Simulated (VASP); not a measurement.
Set up this calculation in VASP 6.6.1, as the native input.

| Quantity | Value |
| --- | --- |
| Task | single point |
| Functional | PBE |
| Potentials or basis | VASP PAW PBE potentials, release 64 (Hg, Te) |
| Cutoff | 520 eV |
| k mesh | 4 × 4 × 4 |
| Occupations | fermi-dirac, width 0.05 eV |
| Spin | no spin polarisation |
| Dipole correction | no |
| Further INCAR settings | ALGO = Normal; EDIFF = 1e-07; NBANDS = 16 |

The structure of HgTe lies in POSCAR:

```
HgTe
1.0
    0.0000000000      3.1800000000      3.1800000000
    3.1800000000      0.0000000000      3.1800000000
    3.1800000000      3.1800000000      0.0000000000
Hg Te
1 1
Direct
   -0.0242890000     -0.0034430000      0.0016410000
    0.4991280000      0.5099930000      0.4870140000
```

These files were run (other wordings do the same):

INCAR

```
ALGO = Normal ; EDIFF = 1E-7
ENCUT = 520 ; GGA = PE
ISIF = 2 ; ISMEAR = -1
LASPH = T ; LCHARG = F
LREAL = F ; LWAVE = F
NBANDS = 16 ; NELM = 60
PREC = Accurate ; SIGMA = 0.05
```

KPOINTS

```
k-points
0
Gamma
  4 4 4
```

Potentials or basis: VASP PAW PBE potentials, release 64 (Hg, Te).

The run is started by

```sh
$ cat potpaw_PBE.64/Hg/POTCAR potpaw_PBE.64/Te/POTCAR > POTCAR
$ mpirun -np 1 vasp_std > vasp.out
```

Results of the run:

- Pressure: -2.5 GPa
- Largest force: 0.012 eV/Å
- Band gap on the k mesh: zero (band 9 reaches 3.33 eV, above the bottom of band 10 at 1.35 eV)

Caveat: the k points lie up to 0.43 Å⁻¹ apart; spin-orbit coupling is left out, which moves the levels of the heavy elements.

It took 26 s on 1 thread of Intel(R) Xeon(R) Platinum 8559C (Emerald Rapids), on a shared host, peak memory 0.22 GiB.
